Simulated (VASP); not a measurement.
# SiO2 (I4_1/amd) in VASP: further runs

SiO2 is run at these levels: r2SCAN; tasks: single point.

All numbers are computed with VASP 6.6.1; they aren't measurements. Logs are shortened: lines on timing, memory, paths and dates and some standing lists are left out, and cuts for length are marked.

## 1. The cell of the first run

Symmetry: I4_1/amd, No. 141, tetragonal system. The conventional cell has a = 3.490 Å, b = 3.490 Å, c = 8.406 Å, α = 90.00°, β = 90.00°, γ = 90.00°. Si (site symmetry -4m2) has 6 O at 1.76 to 1.78 Å within 2.3 Å. Within 2.3 Å of O (site symmetry 2mm) lie 3 Si at 1.76 to 1.78 Å and 2 O at 2.25 Å.

## 2. Single point, r2SCAN

POSCAR

```
SiO2
1.0
   -1.7448930152      1.7448930152      4.2029927116
    1.7448930152     -1.7448930152      4.2029927116
    1.7448930152      1.7448930152     -4.2029927116
Si O
2 4
Direct
    0.0000000000      0.0000000000      0.0000000000
    0.7500000000      0.2500000000      0.5000000000
    0.9590521404      0.4590521404      0.5000000000
    0.2090521404      0.2090521404      0.0000000000
    0.5409478596      0.0409478596      0.5000000000
    0.7909478596      0.7909478596      0.0000000000
```

INCAR.step1

```
SYSTEM = SiO2
  ALGO = Normal
  EDIFF = 1E-4
  ENCUT = 520
  GGA = PE
  ISMEAR = 0
  LASPH = .TRUE.
  LCHARG = .FALSE.
  LREAL = .FALSE.
  LWAVE = .TRUE.
  NBANDS = 25
  NELM = 80
  PREC = Accurate
  SIGMA = 0.02
```

INCAR.step2

```
SYSTEM = SiO2
  ALGO = Normal
  EDIFF = 1E-7
  ENCUT = 520
  ISIF = 2
  ISMEAR = 0
  ISTART = 1
  LASPH = .TRUE.
  LCHARG = .TRUE.
  LELF = .TRUE.
  LMIXTAU = .TRUE.
  LREAL = .FALSE.
  LVHAR = .TRUE.
  LWAVE = .FALSE.
  METAGGA = R2SCAN
  NBANDS = 25
  NELM = 80
  PREC = Accurate
  SIGMA = 0.02
```

KPOINTS

```
k-points
0
G
  10 10 10
  0 0 0
```

Potentials or basis: VASP PAW PBE potentials, release 64 (Si, O).

Command:

```console
> cat potpaw_PBE.64/Si/POTCAR potpaw_PBE.64/O/POTCAR > POTCAR
> cp INCAR.step1 INCAR
> mpirun -np 1 vasp_std > vasp.out
> cp INCAR.step2 INCAR
> mpirun -np 1 vasp_std > vasp.out
```

OUTCAR:

```text
SYSTEM = SiO2
   EDIFF = 1E-7
   ENCUT = 520
   ISIF = 2
   ISMEAR = 0
   ISTART = 1
   LASPH = .TRUE.
   LREAL = .FALSE.
   METAGGA = R2SCAN
   NELM = 80
   PREC = Accurate

 ion  position               nearest neighbor table
   1  0.000  0.000  0.000-   4 1.76   6 1.76   5 1.78   3 1.78   5 1.78   3 1.78   2 2.73   2 2.73
                             2 2.73   2 2.73
   2  0.750  0.250  0.500-   3 1.76   5 1.76   6 1.78   4 1.78   6 1.78   4 1.78   1 2.73   1 2.73
                             1 2.73   1 2.73
   3  0.959  0.459  0.500-   2 1.76   1 1.78   1 1.78
   4  0.209  0.209  0.000-   1 1.76   2 1.78   2 1.78
   5  0.541  0.041  0.500-   2 1.76   1 1.78   1 1.78
   6  0.791  0.791  0.000-   1 1.76   2 1.78   2 1.78

  LATTYP: Found a body centered tetragonal cell.
 ALAT       =     3.4897860304
 C/A-ratio  =     2.4087394900

  Lattice vectors:

 A1 = (  -1.7448930152,   1.7448930152,   4.2029927116)
 A2 = (   1.7448930152,  -1.7448930152,   4.2029927116)
 A3 = (   1.7448930152,   1.7448930152,  -4.2029927116)

Analysis of symmetry for initial positions (statically):
=====================================================================
 Subroutine PRICEL returns:
 Original cell was already a primitive cell.

 Routine SETGRP: Setting up the symmetry group for a
 body centered tetragonal supercell.

 Subroutine GETGRP returns: Found 16 space group operations
 (whereof  8 operations were pure point group operations)
 out of a pool of 16 trial point group operations.

The static configuration has the point symmetry D_2d.
 The point group associated with its full space group is D_4h.

Analysis of symmetry for dynamics (positions and initial velocities):
=====================================================================
 Subroutine PRICEL returns:
 Original cell was already a primitive cell.

 Routine SETGRP: Setting up the symmetry group for a
 body centered tetragonal supercell.

 Subroutine GETGRP returns: Found 16 space group operations
 (whereof  8 operations were pure point group operations)
 out of a pool of 16 trial point group operations.

The dynamic configuration has the point symmetry D_2d.
 The point group associated with its full space group is D_4h.

 Subroutine INISYM returns: Found 16 space group operations
 (whereof  8 operations are pure point group operations),
 and found     1 'primitive' translations

----------------------------------------------------------------------------------------

                                     Primitive cell

  volume of cell :      51.1866

  direct lattice vectors                    reciprocal lattice vectors
    -1.744893015  1.744893015  4.202992712     0.000000000  0.286550520  0.118962852
     1.744893015 -1.744893015  4.202992712     0.286550520  0.000000000  0.118962852
     1.744893015  1.744893015 -4.202992712     0.286550520  0.286550520  0.000000000

  length of vectors
     4.873853814  4.873853814  4.873853814     0.310263373  0.310263373  0.405243631

  position of ions in fractional coordinates (direct lattice)
     0.000000000  0.000000000  0.000000000
     0.750000000  0.250000000  0.500000000
     0.959052140  0.459052140  0.500000000
     0.209052140  0.209052140  0.000000000
     0.540947860  0.040947860  0.500000000
     0.790947860  0.790947860  0.000000000

  ion indices of the primitive-cell ions
   primitive index   ion index
                 1           1
                 2           2
                 3           3
                 4           4
                 5           5
                 6           6

----------------------------------------------------------------------------------------

 KPOINTS: k-points

Automatic generation of k-mesh.
 Grid dimensions read from file:
 generate k-points for:   10   10   10

 Generating k-lattice:

  Cartesian coordinates                     Fractional coordinates (reciprocal lattice)
     0.000000000  0.028655052  0.011896285     0.100000000  0.000000000  0.000000000
     0.028655052  0.000000000  0.011896285     0.000000000  0.100000000  0.000000000
     0.028655052  0.028655052  0.000000000     0.000000000  0.000000000  0.100000000

  Length of vectors
     0.031026337  0.031026337  0.040524363

  Shift w.r.t. Gamma in fractional coordinates (k-lattice)
     0.000000000  0.000000000  0.000000000

 Subroutine IBZKPT returns following result:
 ===========================================

 Found    102 irreducible k-points:

 Following reciprocal coordinates:
            Coordinates               Weight
  0.000000  0.000000  0.000000      1.000000
  0.100000  0.000000  0.000000      8.000000
  0.200000  0.000000  0.000000      8.000000
  0.300000  0.000000  0.000000      8.000000
  0.400000 -0.000000  0.000000      8.000000
  0.500000  0.000000  0.000000      4.000000
[... 16 lines left out ...]
  0.300000  0.300000  0.000000      8.000000
  0.400000  0.300000  0.000000     16.000000
 [... further k-points ...]
   k-points           NKPTS =    102   k-points in BZ     NKDIM =    102   number of bands    NBANDS=     25
   number of dos      NEDOS =    301   number of ions     NIONS =      6
   total plane-waves  NPLWV =  46656
   dimension x,y,z NGX =    36 NGY =   36 NGZ =   36
   dimension x,y,z NGXF=    72 NGYF=   72 NGZF=   72
   ions per type =               2   4
   NGX,Y,Z   is equivalent  to a cutoff of  12.28, 12.28, 12.28 a.u.
   NGXF,Y,Z  is equivalent  to a cutoff of  24.56, 24.56, 24.56 a.u.
 SYSTEM =  SiO2
   PREC   = accura    normal or accurate (medium, high low for compatibility)
   ISTART =      1    job   : 0-new  1-cont  2-samecut
   ICHARG =      0    charge: 1-file 2-atom 10-const
   ISPIN  =      1    spin polarized calculation?
   LNONCOLLINEAR =      F non collinear calculations
   LSORBIT =      F    spin-orbit coupling
   LASPH  =      T    aspherical Exc in radial PAW
   ENCUT  =  520.0 eV  38.22 Ry    6.18 a.u.   9.06  9.06  9.06*2*pi/ulx,y,z
   NELM   =     80;   NELMIN=  2; NELMDL=  0     # of ELM steps
   EDIFF  = 0.1E-06   stopping-criterion for ELM
   LREAL  =      F    real-space projection
   EDIFFG = 0.1E-05   stopping-criterion for IOM
   NSW    =      0    number of steps for IOM
   IBRION =     -1    ionic relax: 0-MD 1-quasi-New 2-CG
   NFREE  =      0    steps in history (QN), initial steepest desc. (CG)
   ISIF   =      2    stress and relaxation
   ISYM   =      2    0-nonsym 1-usesym 2-fastsym
   POTIM  = 0.5000    time-step for ionic-motion
   TEBEG  =    0.0;   TEEND  =   0.0 temperature during run
   PSTRESS=    0.0 pullay stress
   NELECT =      32.0000    total number of electrons
   NUPDOWN=      -1.0000    fix difference up-down
   EMIN   =  10.00;   EMAX   =-10.00  energy-range for DOS
   EFERMI =   0.00;   METHOD = LEGACY
   ISMEAR =     0;   SIGMA  =   0.02  broadening in eV -4-tet -1-fermi 0-gaus
   EFERMI_NEDOS =   21; number of points for ismear=-14 and -15
   IALGO  =     38    algorithm
   IMIX   =      4    mixing-type and parameters
     AMIX     =   0.40;   BMIX     =  1.00
     AMIX_MAG =   1.60;   BMIX_MAG =  1.00
  volume/ion in A,a.u.               =       8.53        57.57
  Fermi-wavevector in a.u.,A,eV,Ry     =   1.399822  2.645280 26.660630  1.959501
  Thomas-Fermi vector in A             =   2.522843
   LORBIT       =      0    0 simple, 1 ext, 2 COOP (PROOUT), +10 PAW based schemes
   METAGGA = R2SCAN    functional components
   LHFCALC =     F    Hartree Fock is set to
   AEXX    =    0.0000 exact exchange contribution
   IVDW    =     0    specifies the selected vdW correction
   LEPSILON=     F    determine dielectric tensor
   LRPA    =     F    only Hartree local field effects (RPA)
 non-spin polarized calculation
 Gauss-broadening in eV      SIGMA  =   0.02
  energy-cutoff  :      520.00
  volume of cell :       51.19
 maximum number of plane-waves:      1416
   NGX = 19   NGY = 19   NGZ = 19

 number of electron      32.0000010 magnetization

 Free energy of the ion-electron system (eV)
  ---------------------------------------------------
  ext. energy  EPLUGINS =         0.00000000
  ---------------------------------------------------
  free energy    TOTEN  =       -58.35183395 eV

  energy without entropy =      -58.35183395  energy(sigma->0) =      -58.35183395

 E-fermi :   5.8647     XC(G=0): -12.1745

 val. band max:        5.6971244555   @ k =  -0.4000   0.4000   0.0000
 cond. band min:      12.9152684379   @ k =   0.0000   0.0000   0.0000
 fundamental gap:      7.2181439824
 Fermi energy:         5.8646827198

 k-point     1 :       0.0000    0.0000    0.0000
  band No.  band energies     occupation
      1     -16.9115      2.00000
      2     -13.9058      2.00000
      3     -12.8585      2.00000
      4     -12.0399      2.00000
      5      -2.0963      2.00000
      6      -2.0963      2.00000
[... 17 lines left out ...]
     24      20.8637      0.00000
     25      20.8637      0.00000

 k-point     2 :       0.1000    0.0000    0.0000
  band No.  band energies     occupation
      1     -16.8300      2.00000
      2     -13.9611      2.00000
      3     -12.8247      2.00000
      4     -12.1290      2.00000
      5      -2.4326      2.00000
      6      -2.0931      2.00000
[... 17 lines left out ...]
     24      20.9047      0.00000
     25      20.9132      0.00000

 k-point     3 :       0.2000    0.0000    0.0000
  band No.  band energies     occupation
      1     -16.5942      2.00000
      2     -14.0819      2.00000
      3     -12.8164      2.00000
      4     -12.3381      2.00000
      5      -2.8259      2.00000
      6      -2.0788      2.00000
[... 552 lines left out ...]
 k-point    23 :       0.3000    0.3000    0.0000
  band No.  band energies     occupation
      1     -15.4245      2.00000
      2     -14.4352      2.00000
      3     -13.1294      2.00000
      4     -13.0458      2.00000
      5      -3.9414      2.00000
      6      -2.3119      2.00000
[... 17 lines left out ...]
     24      20.7389      0.00000
     25      22.0249      0.00000

 k-point    24 :       0.4000    0.3000    0.0000
  band No.  band energies     occupation
      1     -15.0556      2.00000
      2     -14.3644      2.00000
      3     -13.5585      2.00000
      4     -13.0597      2.00000
      5      -4.0091      2.00000
      6      -2.7817      2.00000
[... 17 lines left out ...]
     24      21.0585      0.00000
     25      21.8191      0.00000

 [... further k-points ...]

------------------------ aborting loop because EDIFF is reached ----------------------------------------

  FORCE on cell =-STRESS in cart. coord.  units (eV):
  Direction    XX          YY          ZZ          XY          YZ          ZX
  --------------------------------------------------------------------------------------
  -------------------------------------------------------------------------------------
  Total        0.0426194      0.0426194      0.2994930      0.0000000      0.0000000      0.0000000
  in kB        1.3340187      1.3340187      9.3743460      0.0000000      0.0000000      0.0000000
  external PRESSURE =       4.0141278 kB  Pullay stress =       0.0000000 kB

 VOLUME and BASIS-vectors are now :
 -----------------------------------------------------------------------------
  energy-cutoff  :      520.00
  volume of cell :       51.19
      direct lattice vectors                 reciprocal lattice vectors
    -1.744893015  1.744893015  4.202992712     0.000000000  0.286550520  0.118962852
     1.744893015 -1.744893015  4.202992712     0.286550520  0.000000000  0.118962852
     1.744893015  1.744893015 -4.202992712     0.286550520  0.286550520  0.000000000

 POSITION                                       TOTAL-FORCE (eV/Angst)
 -----------------------------------------------------------------------------------
      0.00000      0.00000      0.00000        -0.000000     -0.000000      0.000000
     -0.00000      1.74489      2.10150        -0.000000     -0.000000      0.000000
      0.00000      1.74489      3.85879         0.000000     -0.000000      0.009584
      0.00000      0.00000      1.75729        -0.000000      0.000000      0.009584
      0.00000      1.74489      0.34421         0.000000     -0.000000     -0.009584
      0.00000      0.00000      6.64870        -0.000000      0.000000     -0.009584
 -----------------------------------------------------------------------------------
    total drift:                                0.000000      0.000000      0.000000

  FREE ENERGIE OF THE ION-ELECTRON SYSTEM (eV)
  ---------------------------------------------------
  free  energy   TOTEN  =       -58.3518339475 eV

  energy  without entropy=      -58.3518339475  energy(sigma->0) =      -58.35183395
```

It took 10 min on 1 thread of Intel Xeon Platinum 8259CL at 2.50GHz (Skylake/Cascade Lake), shared host; peak memory 0.26 GiB.

Results:

* Free energy: -58.3518 eV
* Pressure: 0.4 GPa
* Largest force: 0.010 eV/Å
* Band gap on the k mesh: 7.22 eV (least direct gap 7.98 eV)

Forces on the atoms (eV/Å):
```
Si   0.000  0.000  0.000
Si   0.000  0.000  0.000
O    0.000  0.000  0.010
O    0.000  0.000  0.010
O    0.000  0.000 -0.010
O    0.000  0.000 -0.010
```

Caveat: the PAW data sets were made with another functional, which shifts forces and pressure a little.

## 3. Single point, r2SCAN

POSCAR is that of step 2.

INCAR.step1

```
PREC = Accurate
ENCUT = 520
ISMEAR = 0
SIGMA = 0.02
LREAL = F
LASPH = T
NELM = 80
NBANDS = 25
GGA = PE
ALGO = Normal
EDIFF = 1E-4
LWAVE = T
LCHARG = F
```

INCAR.step2

```
PREC = Accurate
ENCUT = 520
EDIFF = 1E-6
ISMEAR = 0
SIGMA = 0.02
LREAL = F
LASPH = T
NELM = 80
ALGO = Normal
ISIF = 2
LWAVE = F
LCHARG = F
METAGGA = R2SCAN
LMIXTAU = T
NBANDS = 25
ISTART = 1
```

KPOINTS

```
regular mesh
0
Gamma
  10 10 10
```

Potentials or basis: VASP PAW PBE potentials, release 64 (Si, O).

Command:

```console
> cat potpaw_PBE.64/Si/POTCAR potpaw_PBE.64/O/POTCAR > POTCAR
> cp INCAR.step1 INCAR
> mpirun -np 1 vasp_std > vasp.out
> cp INCAR.step2 INCAR
> mpirun -np 1 vasp_std > vasp.out
```

Wall time 10 min (1 thread of Intel Xeon Platinum 8259CL at 2.50GHz (Skylake/Cascade Lake), shared host); peak memory 0.27 GiB.

Results (log left out):

```
Free energy            : -58.3518 eV
Pressure               : 0.4 GPa
Largest force          : 0.010 eV/Å
Band gap on the k mesh : 7.22 eV (least direct gap 7.98 eV)
```

Forces on the atoms (eV/Å):
```
Si   0.000  0.000  0.000
Si   0.000  0.000  0.000
O    0.000  0.000  0.010
O    0.000  0.000  0.010
O    0.000  0.000 -0.010
O    0.000  0.000 -0.010
```

Stress tensor (GPa, compression positive):
```
0.15 0.00 0.00
0.00 0.15 0.00
0.00 0.00 0.95
```

Levels at points of the mesh, in eV from the valence-band top:
```
           k point  band 12  band 13  band 14  band 15  band 16  band 17  band 18  band 19  band 20  band 21
(0.00, 0.00, 0.00)    -1.46    -0.89    -0.89    -0.76    -0.76     7.22     9.68    12.02    13.01    13.30
(0.50, 0.00, 0.00)    -2.39    -2.01    -1.96    -1.37    -1.32     9.92    10.24    12.19    12.56    13.02
(0.50, 0.50, 0.00)    -2.37    -2.14    -2.14    -0.08    -0.08    10.85    10.85    12.26    12.26    12.55
(0.50, 0.50, 0.50)    -4.09    -2.17    -2.17    -0.52    -0.52     8.41     8.41    11.23    11.23    13.03
```

Caveat: the PAW data sets were made with another functional, which shifts forces and pressure a little. A k mesh can miss the band edges.
